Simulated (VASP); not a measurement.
# Pb (Fd-3m) in VASP: further runs

Pb is run at these levels: PBE; tasks: single point, relaxation of cell and atoms.

Program: VASP 6.6.1. These are calculated values, not measurements. Logs are shortened: lines on timing, memory, paths and dates and some standing lists are left out, and cuts for length are marked.

## 1. The cell of the first run

It takes space group Fd-3m (No. 227, cubic). The conventional cell has a = 7.056 Å, b = 7.056 Å, c = 7.056 Å, α = 90.00°, β = 90.00°, γ = 90.00°. Within 4.0 Å of Pb (site symmetry -43m) lie 4 Pb at 3.06 Å.

This isn't the form of Pb at room conditions, which is fcc.

## 2. Single point, PBE

The input, INCAR:

```
PREC     = Accurate       # precision mode
ENCUT    = 520            # plane-wave cutoff, eV
EDIFF    = 1E-7           # SCF threshold, eV
ISMEAR   = -1             # smearing method
SIGMA    = 0.05           # smearing width, eV
LREAL    = False          # projectors in reciprocal space
LASPH    = True           # aspherical terms in the spheres
NELM     = 80             # most SCF steps
ALGO     = Normal         # electronic algorithm
ISIF     = 2              # what is computed and relaxed
LWAVE    = False          # write WAVECAR
LCHARG   = False          # write CHGCAR
GGA      = PE             # functional
NBANDS   = 21             # bands
```

The input, KPOINTS:

```
Automatic mesh
0
Gamma
  9 9 9
```

The input, POSCAR:

```
Pb
1.0
    0.0000000000      3.5278039657      3.5278039657
    3.5278039657      0.0000000000      3.5278039657
    3.5278039657      3.5278039657      0.0000000000
Pb
2
Direct
    0.0000000000      0.0000000000      0.0000000000
    0.2500000000      0.2500000000      0.2500000000
```

Potentials or basis: VASP PAW PBE potentials, release 64 (Pb_d).

Command:

```
$ cat potpaw_PBE.64/Pb_d/POTCAR > POTCAR
$ mpirun -np 1 vasp_std > vasp.out
```

OUTCAR:

```text
PREC = Accurate
   ENCUT = 520
   EDIFF = 1E-7
   ISMEAR = -1
   LREAL = False
   LASPH = True
   NELM = 80
   ISIF = 2
   GGA = PE

 ion  position               nearest neighbor table
   1  0.000  0.000  0.000-   2 3.06   2 3.06   2 3.06   2 3.06
   2  0.250  0.250  0.250-   1 3.06   1 3.06   1 3.06   1 3.06

  LATTYP: Found a face centered cubic cell.
 ALAT       =     7.0556079314

  Lattice vectors:

 A1 = (   0.0000000000,   3.5278039657,   3.5278039657)
 A2 = (   3.5278039657,   0.0000000000,   3.5278039657)
 A3 = (   3.5278039657,   3.5278039657,   0.0000000000)

Analysis of symmetry for initial positions (statically):
=====================================================================
 Subroutine PRICEL returns:
 Original cell was already a primitive cell.

 Routine SETGRP: Setting up the symmetry group for a
 face centered cubic supercell.

 Subroutine GETGRP returns: Found 48 space group operations
 (whereof 24 operations were pure point group operations)
 out of a pool of 48 trial point group operations.

The static configuration has the point symmetry T_d .
 The point group associated with its full space group is O_h .

Analysis of symmetry for dynamics (positions and initial velocities):
=====================================================================
 Subroutine PRICEL returns:
 Original cell was already a primitive cell.

 Routine SETGRP: Setting up the symmetry group for a
 face centered cubic supercell.

 Subroutine GETGRP returns: Found 48 space group operations
 (whereof 24 operations were pure point group operations)
 out of a pool of 48 trial point group operations.

The dynamic configuration has the point symmetry T_d .
 The point group associated with its full space group is O_h .

 Subroutine INISYM returns: Found 48 space group operations
 (whereof 24 operations are pure point group operations),
 and found     1 'primitive' translations

----------------------------------------------------------------------------------------

                                     Primitive cell

  volume of cell :      87.8099

  direct lattice vectors                    reciprocal lattice vectors
     0.000000000  3.527803966  3.527803966    -0.141731231  0.141731231  0.141731231
     3.527803966  0.000000000  3.527803966     0.141731231 -0.141731231  0.141731231
     3.527803966  3.527803966  0.000000000     0.141731231  0.141731231 -0.141731231

  length of vectors
     4.989068214  4.989068214  4.989068214     0.245485694  0.245485694  0.245485694

  position of ions in fractional coordinates (direct lattice)
     0.000000000  0.000000000  0.000000000
     0.250000000  0.250000000  0.250000000

  ion indices of the primitive-cell ions
   primitive index   ion index
                 1           1
                 2           2

----------------------------------------------------------------------------------------

 KPOINTS: Automatic mesh

Automatic generation of k-mesh.
 Grid dimensions read from file:
 generate k-points for:    9    9    9

 Generating k-lattice:

  Cartesian coordinates                     Fractional coordinates (reciprocal lattice)
    -0.015747915  0.015747915  0.015747915     0.111111111  0.000000000  0.000000000
     0.015747915 -0.015747915  0.015747915     0.000000000  0.111111111  0.000000000
     0.015747915  0.015747915 -0.015747915     0.000000000  0.000000000  0.111111111

  Length of vectors
     0.027276188  0.027276188  0.027276188

  Shift w.r.t. Gamma in fractional coordinates (k-lattice)
     0.000000000  0.000000000  0.000000000

 Subroutine IBZKPT returns following result:
 ===========================================

 Found     35 irreducible k-points:

 Following reciprocal coordinates:
            Coordinates               Weight
  0.000000  0.000000  0.000000      1.000000
  0.111111  0.000000  0.000000      8.000000
  0.222222  0.000000  0.000000      8.000000
  0.333333  0.000000  0.000000      8.000000
  0.444444  0.000000  0.000000      8.000000
  0.111111  0.111111  0.000000      6.000000
[... 16 lines left out ...]
 -0.333333  0.333333  0.000000     12.000000
  0.444444  0.444444  0.000000      6.000000
 [... further k-points ...]
   k-points           NKPTS =     35   k-points in BZ     NKDIM =     35   number of bands    NBANDS=     21
   number of dos      NEDOS =    301   number of ions     NIONS =      2
   total plane-waves  NPLWV =  64000
   dimension x,y,z NGX =    40 NGY =   40 NGZ =   40
   dimension x,y,z NGXF=    80 NGYF=   80 NGZF=   80
   ions per type =               2
   NGX,Y,Z   is equivalent  to a cutoff of  13.33, 13.33, 13.33 a.u.
   NGXF,Y,Z  is equivalent  to a cutoff of  26.66, 26.66, 26.66 a.u.
 SYSTEM =  unknown system
   PREC   = accura    normal or accurate (medium, high low for compatibility)
   ISTART =      0    job   : 0-new  1-cont  2-samecut
   ICHARG =      2    charge: 1-file 2-atom 10-const
   ISPIN  =      1    spin polarized calculation?
   LNONCOLLINEAR =      F non collinear calculations
   LSORBIT =      F    spin-orbit coupling
   LASPH  =      T    aspherical Exc in radial PAW
   ENCUT  =  520.0 eV  38.22 Ry    6.18 a.u.   9.28  9.28  9.28*2*pi/ulx,y,z
   NELM   =     80;   NELMIN=  2; NELMDL= -5     # of ELM steps
   EDIFF  = 0.1E-06   stopping-criterion for ELM
   LREAL  =      F    real-space projection
   EDIFFG = 0.1E-05   stopping-criterion for IOM
   NSW    =      0    number of steps for IOM
   IBRION =     -1    ionic relax: 0-MD 1-quasi-New 2-CG
   NFREE  =      0    steps in history (QN), initial steepest desc. (CG)
   ISIF   =      2    stress and relaxation
   ISYM   =      2    0-nonsym 1-usesym 2-fastsym
   POTIM  = 0.5000    time-step for ionic-motion
   TEBEG  =    0.0;   TEEND  =   0.0 temperature during run
   PSTRESS=    0.0 pullay stress
   NELECT =      28.0000    total number of electrons
   NUPDOWN=      -1.0000    fix difference up-down
   EMIN   =  10.00;   EMAX   =-10.00  energy-range for DOS
   EFERMI =   0.00;   METHOD = LEGACY
   ISMEAR =    -1;   SIGMA  =   0.05  broadening in eV -4-tet -1-fermi 0-gaus
   EFERMI_NEDOS =   21; number of points for ismear=-14 and -15
   IALGO  =     38    algorithm
   IMIX   =      4    mixing-type and parameters
     AMIX     =   0.40;   BMIX     =  1.00
     AMIX_MAG =   1.60;   BMIX_MAG =  1.00
  volume/ion in A,a.u.               =      43.90       296.29
  Fermi-wavevector in a.u.,A,eV,Ry     =   1.118441  2.113547 17.019666  1.250910
  Thomas-Fermi vector in A             =   2.255072
   LORBIT       =      0    0 simple, 1 ext, 2 COOP (PROOUT), +10 PAW based schemes
   GGA     = PE    functional components
   LHFCALC =     F    Hartree Fock is set to
   AEXX    =    0.0000 exact exchange contribution
   IVDW    =     0    specifies the selected vdW correction
   LEPSILON=     F    determine dielectric tensor
   LRPA    =     F    only Hartree local field effects (RPA)
 non-spin polarized calculation
  energy-cutoff  :      520.00
  volume of cell :       87.81
 maximum number of plane-waves:      2421
 NGX is ok and might be reduce to    40
   NGX = 19   NGY = 19   NGZ = 19

 number of electron      27.9999998 magnetization

 Free energy of the ion-electron system (eV)
  ---------------------------------------------------
  ext. energy  EPLUGINS =         0.00000000
  ---------------------------------------------------
  free energy    TOTEN  =        -6.60955606 eV

  energy without entropy =       -6.60569523  energy(sigma->0) =       -6.60762565

 E-fermi :   3.7252     XC(G=0):  -8.1012

 val. band max:        3.5630535893   @ k =   0.1111   0.1111   0.0000
 cond. band min:       3.8102342805   @ k =  -0.1111   0.1111   0.0000
 fundamental gap:      0.2471806913
 Fermi energy:         3.7251982566

 k-point     1 :       0.0000    0.0000    0.0000
  band No.  band energies     occupation
      1     -13.3838      2.00000
      2     -13.3838      2.00000
      3     -13.3838      2.00000
      4     -13.3194      2.00000
      5     -13.3194      2.00000
      6     -12.9657      2.00000
[... 13 lines left out ...]
     20      11.6101      0.00000
     21      11.6101      0.00000

 k-point     2 :       0.1111    0.0000    0.0000
  band No.  band energies     occupation
      1     -13.3941      2.00000
      2     -13.3941      2.00000
      3     -13.3812      2.00000
      4     -13.3049      2.00000
      5     -13.3049      2.00000
      6     -12.9872      2.00000
[... 13 lines left out ...]
     20      10.9551      0.00000
     21      10.9551      0.00000

 k-point     3 :       0.2222    0.0000    0.0000
  band No.  band energies     occupation
      1     -13.4095      2.00000
      2     -13.4095      2.00000
      3     -13.3745      2.00000
      4     -13.2797      2.00000
      5     -13.2797      2.00000
      6     -13.0108      2.00000
[... 13 lines left out ...]
     20      10.6647      0.00000
     21      10.6647      0.00000

 k-point     4 :       0.3333    0.0000    0.0000
  band No.  band energies     occupation
      1     -13.4195      2.00000
      2     -13.4195      2.00000
      3     -13.3665      2.00000
      4     -13.2604      2.00000
      5     -13.2604      2.00000
      6     -13.0264      2.00000
[... 13 lines left out ...]
     20      10.9760      0.00000
     21      10.9760      0.00000

 k-point     5 :       0.4444    0.0000    0.0000
  band No.  band energies     occupation
      1     -13.4237      2.00000
      2     -13.4237      2.00000
      3     -13.3610      2.00000
      4     -13.2516      2.00000
      5     -13.2516      2.00000
      6     -13.0327      2.00000
[... 13 lines left out ...]
     20      11.6944      0.00000
     21      11.6944      0.00000
[... 382 lines left out ...]
     20      12.0368      0.00000
     21      12.9887      0.00000

 k-point    22 :      -0.4444    0.3333    0.0000
  band No.  band energies     occupation
      1     -13.4621      2.00000
      2     -13.4399      2.00000
      3     -13.3051      2.00000
      4     -13.2055      2.00000
      5     -13.1716      2.00000
      6     -13.1311      2.00000
[... 13 lines left out ...]
     20      12.0287      0.00000
     21      12.6212      0.00000

 k-point    23 :      -0.3333    0.3333    0.0000
  band No.  band energies     occupation
      1     -13.4672      2.00000
      2     -13.4412      2.00000
      3     -13.2970      2.00000
      4     -13.1801      2.00000
      5     -13.1681      2.00000
      6     -13.1513      2.00000
[... 13 lines left out ...]
     20      11.1055      0.00000
     21      13.0876      0.00000

 k-point    24 :       0.4444    0.4444    0.0000
  band No.  band energies     occupation
      1     -13.4392      2.00000
      2     -13.4392      2.00000
      3     -13.3287      2.00000
      4     -13.2623      2.00000
      5     -13.1668      2.00000
      6     -13.1032      2.00000
[... 13 lines left out ...]
     20      12.0938      0.00000
     21      13.5695      0.00000

 [... further k-points ...]

------------------------ aborting loop because EDIFF is reached ----------------------------------------

  FORCE on cell =-STRESS in cart. coord.  units (eV):
  Direction    XX          YY          ZZ          XY          YZ          ZX
  --------------------------------------------------------------------------------------
  -------------------------------------------------------------------------------------
  Total       -0.0207648     -0.0207648     -0.0207648      0.0000000      0.0000000      0.0000000
  in kB       -0.3788751     -0.3788751     -0.3788751      0.0000000      0.0000000      0.0000000
  external PRESSURE =      -0.3788751 kB  Pullay stress =       0.0000000 kB

 VOLUME and BASIS-vectors are now :
 -----------------------------------------------------------------------------
  energy-cutoff  :      520.00
  volume of cell :       87.81
      direct lattice vectors                 reciprocal lattice vectors
     0.000000000  3.527803966  3.527803966    -0.141731231  0.141731231  0.141731231
     3.527803966  0.000000000  3.527803966     0.141731231 -0.141731231  0.141731231
     3.527803966  3.527803966  0.000000000     0.141731231  0.141731231 -0.141731231

 POSITION                                       TOTAL-FORCE (eV/Angst)
 -----------------------------------------------------------------------------------
      0.00000      0.00000      0.00000         0.000000      0.000000      0.000000
      1.76390      1.76390      1.76390        -0.000000     -0.000000     -0.000000
 -----------------------------------------------------------------------------------
    total drift:                               -0.000000      0.000000      0.000000

  FREE ENERGIE OF THE ION-ELECTRON SYSTEM (eV)
  ---------------------------------------------------
  free  energy   TOTEN  =        -6.6095560589 eV

  energy  without entropy=       -6.6056952325  energy(sigma->0) =       -6.60762565
```

Wall time 35 s (1 thread of Intel Xeon 6975P-C (Granite Rapids), shared host); peak memory 0.25 GiB.

What came out:

```
Free energy            : -6.6096 eV
Pressure               : 0.0 GPa
Band gap on the k mesh : zero (bands 14 and 15 overlap by 1.01 eV)
```

Levels at points of the mesh, in eV from the Fermi level:
```tsv
k point	band 12	band 13	band 14	band 15	band 16	band 17
(0.00, 0.00, 0.00)	-4.37	0.32	0.32	0.32	2.30	2.30
```

Caveat: spin-orbit coupling is left out, which moves the levels of the heavy elements.

(Continued in part 2 of 2.)

The gap in the log of VASP goes by the Fermi energy; the results here count the filled bands.